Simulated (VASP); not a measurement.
# Fe (P-1) in VASP: notebook

Fe is run at these levels: PBE; tasks: single point.

Everything below comes from runs of VASP 6.6.1. Logs are shortened: lines on timing, memory, paths and dates and some standing lists are left out, and cuts for length are marked.

## 1. The cell of the first run

The typed cell holds 2 atoms: a = 2.836 Å, b = 2.826 Å, c = 2.859 Å, α = 89.43°, β = 89.82°, γ = 91.24°.

## 2. Single point, PBE, collinear spin, ferromagnetic start

Contents of INCAR:

```
ALGO = Normal
EDIFF = 1E-6
ENCUT = 600
GGA = PE
GGA_COMPAT = F
ISIF = 2
ISMEAR = -1
ISPIN = 2
LASPH = T
LCHARG = T
LELF = T
LMAXMIX = 4
LORBIT = 11
LREAL = F
LVHAR = T
LWAVE = F
MAGMOM = 2.2 2.2
NBANDS = 19
NELM = 200
PREC = Accurate
SIGMA = 0.1
```

Contents of KPOINTS:

```
k-points
0
Gamma
  6 6 6
```

Contents of POSCAR:

```
Fe
1.0
    2.8357590000     -0.0306060000      0.0046420000
   -0.0306060000      2.8257660000      0.0142150000
    0.0046420000      0.0142150000      2.8591660000
Fe
2
Direct
    0.9901740000      0.9948210000      0.9810120000
    0.5037790000      0.5071420000      0.4969730000
```

Potentials or basis: VASP PAW PBE potentials, release 64 (Fe).

Started as:

```
cat potpaw_PBE.64/Fe/POTCAR > POTCAR
mpirun -np 1 vasp_std > vasp.out
```

OUTCAR:

```text
EDIFF = 1E-6
   ENCUT = 600
   GGA = PE
   ISIF = 2
   ISMEAR = -1
   ISPIN = 2
   LASPH = T
   LORBIT = 11
   LREAL = F
   NELM = 200
   PREC = Accurate

 ion  position               nearest neighbor table
   1  0.990  0.995  0.981-   2 2.38   2 2.42   2 2.44   2 2.45   2 2.46   2 2.50   2 2.51   2 2.52

   2  0.504  0.507  0.497-   1 2.38   1 2.42   1 2.44   1 2.45   1 2.46   1 2.50   1 2.51   1 2.52

  LATTYP: Found a triclinic cell.
 ALAT       =     2.8259674945
 B/A-ratio  =     1.4013149506
 C/A-ratio  =     1.7572114219
 COS(alpha) =     0.0025565672
 COS(beta)  =     0.5871747923
 COS(gamma) =     0.6981378190

  Lattice vectors:

 A1 = (   0.0306060000,  -2.8257660000,  -0.0142150000)
 A2 = (  -2.8051530000,  -2.7951600000,  -0.0188570000)
 A3 = (   2.8617230000,  -2.8705870000,  -2.8687390000)

Analysis of symmetry for initial positions (statically):
=====================================================================
 Subroutine PRICEL returns:
 Original cell was already a primitive cell.

 Routine SETGRP: Setting up the symmetry group for a
 triclinic supercell.

 Subroutine GETGRP returns: Found  2 space group operations
 (whereof  1 operations were pure point group operations)
 out of a pool of  2 trial point group operations.

The static configuration has the point symmetry C_1 .
 The point group associated with its full space group is S_2 .

Analysis of symmetry for dynamics (positions and initial velocities):
=====================================================================
 Subroutine PRICEL returns:
 Original cell was already a primitive cell.

 Routine SETGRP: Setting up the symmetry group for a
 triclinic supercell.

 Subroutine GETGRP returns: Found  2 space group operations
 (whereof  1 operations were pure point group operations)
 out of a pool of  2 trial point group operations.

The dynamic configuration has the point symmetry C_1 .
 The point group associated with its full space group is S_2 .

Analysis of structural, dynamic, and magnetic symmetry:
=====================================================================
 Subroutine PRICEL returns:
 Original cell was already a primitive cell.

 Routine SETGRP: Setting up the symmetry group for a
 triclinic supercell.

 Subroutine GETGRP returns: Found  2 space group operations
 (whereof  1 operations were pure point group operations)
 out of a pool of  2 trial point group operations.

The overall configuration has the point symmetry C_1 .
 The point group associated with its full space group is S_2 .

 Subroutine INISYM returns: Found  2 space group operations
 (whereof  1 operations are pure point group operations),
 and found     1 'primitive' translations

----------------------------------------------------------------------------------------

                                     Primitive cell

  volume of cell :      22.9077

  direct lattice vectors                    reciprocal lattice vectors
     2.835759000 -0.030606000  0.004642000     0.352681504  0.003822885 -0.000591603
    -0.030606000  2.825766000  0.014215000     0.003822885  0.353936634 -0.001765884
     0.004642000  0.014215000  2.859166000    -0.000591603 -0.001765884  0.349762080

  length of vectors
     2.835927958  2.825967495  2.859205105     0.352702719  0.353961683  0.349767038

  position of ions in fractional coordinates (direct lattice)
     0.990174000  0.994821000  0.981012000
     0.503779000  0.507142000  0.496973000

  ion indices of the primitive-cell ions
   primitive index   ion index
                 1           1
                 2           2

----------------------------------------------------------------------------------------

 KPOINTS: k-points

Automatic generation of k-mesh.
 Grid dimensions read from file:
 generate k-points for:    6    6    6

 Generating k-lattice:

  Cartesian coordinates                     Fractional coordinates (reciprocal lattice)
     0.058780251  0.000637148 -0.000098600     0.166666667 -0.000000000  0.000000000
     0.000637148  0.058989439 -0.000294314    -0.000000000  0.166666667  0.000000000
    -0.000098600 -0.000294314  0.058293680    -0.000000000 -0.000000000  0.166666667

  Length of vectors
     0.058783786  0.058993614  0.058294506

  Shift w.r.t. Gamma in fractional coordinates (k-lattice)
     0.000000000  0.000000000  0.000000000

 Subroutine IBZKPT returns following result:
 ===========================================

 Found    112 irreducible k-points:

 Following reciprocal coordinates:
            Coordinates               Weight
  0.000000  0.000000  0.000000      1.000000
  0.166667 -0.000000  0.000000      2.000000
  0.333333  0.000000 -0.000000      2.000000
  0.500000 -0.000000  0.000000      1.000000
  0.000000  0.166667 -0.000000      2.000000
  0.166667  0.166667  0.000000      2.000000
[... 16 lines left out ...]
  0.333333 -0.000000  0.166667      2.000000
  0.500000  0.000000  0.166667      2.000000
 [... further k-points ...]
   k-points           NKPTS =    112   k-points in BZ     NKDIM =    112   number of bands    NBANDS=     19
   number of dos      NEDOS =    301   number of ions     NIONS =      2
   total plane-waves  NPLWV =  13824
   dimension x,y,z NGX =    24 NGY =   24 NGZ =   24
   dimension x,y,z NGXF=    48 NGYF=   48 NGZF=   48
   ions per type =               2
   NGX,Y,Z   is equivalent  to a cutoff of  14.07, 14.12, 13.95 a.u.
   NGXF,Y,Z  is equivalent  to a cutoff of  28.14, 28.24, 27.91 a.u.
 SYSTEM =  unknown system
   PREC   = accura    normal or accurate (medium, high low for compatibility)
   ISTART =      0    job   : 0-new  1-cont  2-samecut
   ICHARG =      2    charge: 1-file 2-atom 10-const
   ISPIN  =      2    spin polarized calculation?
   LNONCOLLINEAR =      F non collinear calculations
   LSORBIT =      F    spin-orbit coupling
   LASPH  =      T    aspherical Exc in radial PAW
   ENCUT  =  600.0 eV  44.10 Ry    6.64 a.u.   5.66  5.64  5.71*2*pi/ulx,y,z
   NELM   =    200;   NELMIN=  2; NELMDL= -5     # of ELM steps
   EDIFF  = 0.1E-05   stopping-criterion for ELM
   LREAL  =      F    real-space projection
   EDIFFG = 0.1E-04   stopping-criterion for IOM
   NSW    =      0    number of steps for IOM
   IBRION =     -1    ionic relax: 0-MD 1-quasi-New 2-CG
   NFREE  =      0    steps in history (QN), initial steepest desc. (CG)
   ISIF   =      2    stress and relaxation
   ISYM   =      2    0-nonsym 1-usesym 2-fastsym
   POTIM  = 0.5000    time-step for ionic-motion
   TEBEG  =    0.0;   TEEND  =   0.0 temperature during run
   PSTRESS=    0.0 pullay stress
   NELECT =      16.0000    total number of electrons
   NUPDOWN=      -1.0000    fix difference up-down
   EMIN   =  10.00;   EMAX   =-10.00  energy-range for DOS
   EFERMI =   0.00;   METHOD = LEGACY
   ISMEAR =    -1;   SIGMA  =   0.10  broadening in eV -4-tet -1-fermi 0-gaus
   EFERMI_NEDOS =   21; number of points for ismear=-14 and -15
   IALGO  =     38    algorithm
   IMIX   =      4    mixing-type and parameters
     AMIX     =   0.40;   BMIX     =  1.00
     AMIX_MAG =   1.60;   BMIX_MAG =  1.00
  volume/ion in A,a.u.               =      11.45        77.29
  Fermi-wavevector in a.u.,A,eV,Ry     =   1.452516  2.744857 28.705595  2.109802
  Thomas-Fermi vector in A             =   2.569889
   LORBIT       =     11    0 simple, 1 ext, 2 COOP (PROOUT), +10 PAW based schemes
   GGA     = PE    functional components
   LHFCALC =     F    Hartree Fock is set to
   AEXX    =    0.0000 exact exchange contribution
   IVDW    =     0    specifies the selected vdW correction
   LEPSILON=     F    determine dielectric tensor
   LRPA    =     F    only Hartree local field effects (RPA)
 spin polarized calculation
  energy-cutoff  :      600.00
  volume of cell :       22.91
 maximum number of plane-waves:       784
 NGX is ok and might be reduce to    24

 number of electron      15.9999997 magnetization       4.2785759

 Free energy of the ion-electron system (eV)
  ---------------------------------------------------
  ext. energy  EPLUGINS =         0.00000000
  ---------------------------------------------------
  free energy    TOTEN  =       -16.49180976 eV

  energy without entropy =      -16.43511409  energy(sigma->0) =      -16.46346193

 E-fermi :   5.8018     XC(G=0): -13.0665

 val. band max:        5.8009870664   @ k =  -0.0000   0.3333   0.1667
 cond. band min:       5.8038803631   @ k =   0.0000   0.1667   0.3333
 fundamental gap:      0.0028932966
 Fermi energy:         5.8017863100

 spin component 1

 k-point     1 :       0.0000    0.0000    0.0000
  band No.  band energies     occupation
      1      -2.6230      1.00000
      2       0.9582      1.00000
      3       0.9834      1.00000
      4       3.3817      1.00000
      5       3.5133      1.00000
      6       3.5629      1.00000
[... 11 lines left out ...]
     18      30.4019      0.00000
     19      30.6335      0.00000
[... 485 lines left out ...]
 k-point    24 :       0.5000    0.0000    0.1667
  band No.  band energies     occupation
      1       1.2361      1.00000
      2       1.2494      1.00000
      3       2.7234      1.00000
      4       2.8869      1.00000
      5       3.3016      1.00000
      6       3.3634      1.00000
[... 11 lines left out ...]
     18      24.7250      0.00000
     19      29.1895      0.00000

 [... further k-points ...]

 spin component 2

 k-point     1 :       0.0000    0.0000    0.0000
  band No.  band energies     occupation
      1      -2.4950      1.00000
      2       2.7402      1.00000
      3       2.7645      1.00000
      4       5.1954      0.99768
      5       5.3982      0.98264
      6       5.4898      0.95769
[... 11 lines left out ...]
     18      30.1043      0.00000
     19      30.3420      0.00000
[... 485 lines left out ...]
 k-point    24 :       0.5000    0.0000    0.1667
  band No.  band energies     occupation
      1       1.9328      1.00000
      2       1.9512      1.00000
      3       4.5780      1.00000
      4       4.7273      0.99998
      5       5.0807      0.99926
      6       5.1435      0.99862
[... 11 lines left out ...]
     18      25.1371      0.00000
     19      29.5545      0.00000

 [... further k-points ...]
[... 5 lines left out ...]
  --------------------------------------------------------------------------------------
  -------------------------------------------------------------------------------------
  Total       -0.2948434     -0.2283574     -0.4278670      0.3497009     -0.1644662     -0.0657665
  in kB      -20.6214864    -15.9714251    -29.9252173     24.4582435    -11.5028468     -4.5997408
  external PRESSURE =     -22.1727096 kB  Pullay stress =       0.0000000 kB

 VOLUME and BASIS-vectors are now :
 -----------------------------------------------------------------------------
  energy-cutoff  :      600.00
  volume of cell :       22.91
      direct lattice vectors                 reciprocal lattice vectors
     2.835759000 -0.030606000  0.004642000     0.352681504  0.003822885 -0.000591603
    -0.030606000  2.825766000  0.014215000     0.003822885  0.353936634 -0.001765884
     0.004642000  0.014215000  2.859166000    -0.000591603 -0.001765884  0.349762080

 POSITION                                       TOTAL-FORCE (eV/Angst)
 -----------------------------------------------------------------------------------
      2.78200      2.79477      2.82361         0.327692      0.293674      0.386308
      1.41538      1.42471      1.43048        -0.327692     -0.293674     -0.386308
 -----------------------------------------------------------------------------------
    total drift:                                0.000007     -0.000002     -0.000006

  FREE ENERGIE OF THE ION-ELECTRON SYSTEM (eV)
  ---------------------------------------------------
  free  energy   TOTEN  =       -16.4918097649 eV

  energy  without entropy=      -16.4351140895  energy(sigma->0) =      -16.46346193

 total charge

# of ion       s       p       d       tot
------------------------------------------
    1        0.482   0.529   6.246   7.257
    2        0.482   0.529   6.246   7.257
--------------------------------------------------
tot          0.964   1.059  12.492  14.515

 magnetization (x)

# of ion       s       p       d       tot
------------------------------------------
    1       -0.016  -0.064   2.224   2.143
    2       -0.016  -0.064   2.224   2.143
--------------------------------------------------
tot         -0.033  -0.128   4.448   4.287
```

Run time: 85 s. Hardware: 1 thread of Intel Xeon 8481C, shared host; peak memory 0.2 GiB.

Results:

| Item | Value |
| --- | --- |
| Free energy | -16.4918 eV |
| Pressure | -2.2 GPa |
| Largest force | 0.586 eV/Å |
| Net moment | 4.28 μB per cell |
| Site moments | Fe +2.14 μB |
| Valence electrons inside the program's atomic spheres | Fe 7.26 |

Forces in eV/Å, atoms in the order of the input:
```
Fe   0.328  0.294  0.386
Fe  -0.328 -0.294 -0.386
```

Caveat: the k points lie up to 0.37 Å⁻¹ apart.

## 3. Single point, PBE, collinear spin, ferromagnetic start

Contents of INCAR:

```
SYSTEM = Fe
  PREC = Accurate
  ENCUT = 600
  EDIFF = 1E-6
  ISMEAR = -1
  SIGMA = 0.1
  LREAL = .FALSE.
  LASPH = .TRUE.
  NELM = 200
  ALGO = Normal
  ISIF = 2
  LWAVE = .FALSE.
  LCHARG = .FALSE.
  ISPIN = 2
  MAGMOM = 2.2 2.2
  LORBIT = 11
  LMAXMIX = 4
  GGA = PE
  NBANDS = 19
  GGA_COMPAT = .FALSE.
```

Contents of KPOINTS:

```
Automatic mesh
0
G
  6 6 6
  0 0 0
```

POSCAR is that of step 2.

Potentials or basis: VASP PAW PBE potentials, release 64 (Fe).

Started as:

```
cat potpaw_PBE.64/Fe/POTCAR > POTCAR
mpirun -np 1 vasp_std > vasp.out
```

Run time: 1.8 min. Hardware: 1 thread of Intel Xeon 8481C, shared host; peak memory 0.21 GiB.

The run converged. Its results:

* Free energy: -16.4918 eV
* Pressure: -2.2 GPa
* Largest force: 0.586 eV/Å
* Net moment: 4.28 μB per cell
* Site moments: Fe +2.14 μB
* Valence electrons inside the program's atomic spheres: Fe 7.26

Forces on the atoms (eV/Å):
```
Fe   0.328  0.294  0.386
Fe  -0.328 -0.294 -0.386
```

Stress tensor (GPa, compression positive):
```
-2.06  2.45 -0.46
 2.45 -1.60 -1.15
-0.46 -1.15 -2.99
```

Levels at points of the mesh, in eV from the Fermi level:
Spin up:
```
           k point  band 8  band 9  band 10  band 11  band 12  band 13
(0.00, 0.00, 0.00)   -1.09   -0.03     0.07     0.19     9.60     9.92
(0.50, 0.00, 0.00)   -1.84   -1.21    -1.00     0.09     0.29    16.55
(0.00, 0.50, 0.00)   -1.85   -1.21    -1.01     0.14     0.32    16.53
(0.50, 0.50, 0.00)   -0.84    0.28     0.35     0.42     0.76     7.09
(0.00, 0.00, 0.50)   -1.81   -1.24    -0.98    -0.02     0.22    16.69
(0.50, 0.00, 0.50)   -0.94    0.33     0.34     0.44     0.47     7.14
(0.00, 0.50, 0.50)   -0.90    0.31     0.36     0.41     0.56     7.11
(0.50, 0.50, 0.50)   -0.91   -0.88    -0.87     8.17     8.25     8.48
```
Spin down:
| k point | band 4 | band 5 | band 6 | band 7 | band 8 | band 9 |
| --- | --- | --- | --- | --- | --- | --- |
| (0.00, 0.00, 0.00) | -0.61 | -0.40 | -0.31 | 1.54 | 1.63 | 2.15 |
| (0.50, 0.00, 0.00) | -0.75 | -0.12 | -0.07 | -0.04 | 0.02 | 0.79 |
| (0.00, 0.50, 0.00) | -0.75 | -0.14 | -0.09 | -0.03 | 0.02 | 0.79 |
| (0.50, 0.50, 0.00) | -1.70 | 0.42 | 0.77 | 1.43 | 1.60 | 1.79 |
| (0.00, 0.00, 0.50) | -0.70 | -0.11 | -0.10 | 0.05 | 0.06 | 0.76 |
| (0.50, 0.00, 0.50) | -1.66 | 0.44 | 0.53 | 1.41 | 1.45 | 1.83 |
| (0.00, 0.50, 0.50) | -1.68 | 0.42 | 0.62 | 1.45 | 1.45 | 1.82 |
| (0.50, 0.50, 0.50) | -1.87 | -1.83 | -1.82 | 1.87 | 1.88 | 1.90 |

Caveat: the k points lie up to 0.37 Å⁻¹ apart.
